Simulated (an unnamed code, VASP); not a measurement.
One calculation of Be, two programs

```
Be
1.0
    -4.98565    2.49283   -2.49283
    -2.49283   -2.49283   -4.98565
    -4.98565   -2.49283    2.49283
Be
23
Direct
  0.85417 0.66667 0.43750
  0.43944 0.66667 0.73951
  0.54488 0.66667 0.35859
  0.66452 0.66667 0.97238
  0.04381 0.66667 0.90262
  0.16345 0.66667 0.51641
  0.26889 0.66667 0.13549
  0.71025 0.31851 0.86777
  0.83108 0.33410 0.50081
  0.95247 0.36805 0.13081
  0.46090 0.32442 0.63240
  0.58968 0.32442 0.24260
  0.05448 0.36805 0.74419
  0.20981 0.33410 0.37419
  0.34624 0.31851 0.00723
  0.75587 0.96528 0.74419
  0.87725 0.99923 0.37419
  0.36210 0.01482 0.86777
  0.49852 0.99923 0.50081
  0.65385 0.96528 0.13081
  0.11865 0.00891 0.63240
  0.24744 0.00891 0.24260
  0.99808 0.01482 0.00723
```

Change from the starting cell: atom 1 (Be) set half-way to the vacancy, atoms relaxed in the symmetry of that start.

Alike in both runs: functional PBEsol; k mesh 6 × 6 × 4; occupations gaussian, width 0.1 eV; no spin polarisation.

The unnamed code relaxed the structure, and its values are those at the end. VASP's run is a single point on that final structure, the one shown.

```csv
,VASP,unnamed code
version,VASP 6.6.1,unnamed code
potentials or method,"VASP PAW PBE potentials, release 64 (Be)","scalar-relativistic, plane waves, PAW"
plane-wave cutoff (eV),520,420
valence electrons in the cell,46,46
```

```tsv
	VASP	unnamed code	unnamed code less VASP
gap on the k mesh at the Fermi level (eV)	none	none	-
pressure (GPa)	-1.5	-1.8	-0.34
```

VASP's potentials were made for PBE, not for PBEsol. A gap of «none» marks a metal or a gap that the smearing closes. The functional is the same, so the differences come from potentials, cutoffs and numerics. The unnamed code's warnings: stress scf threshold loose.

Cost of the runs:

- unnamed code: 42 s of wall time on 4 threads of an Intel Xeon Platinum 8259CL (Skylake/Cascade Lake), started by `dft run input.yaml --threads 4 --pin off --max-ram 9216MiB --backend cpu --events-out ev --progress --plain --runs-dir out`.

Each time is that of a single run on a shared host, so it is rough. The unnamed code's time covers its whole relaxation, of 5 steps. The unnamed code was a development build.
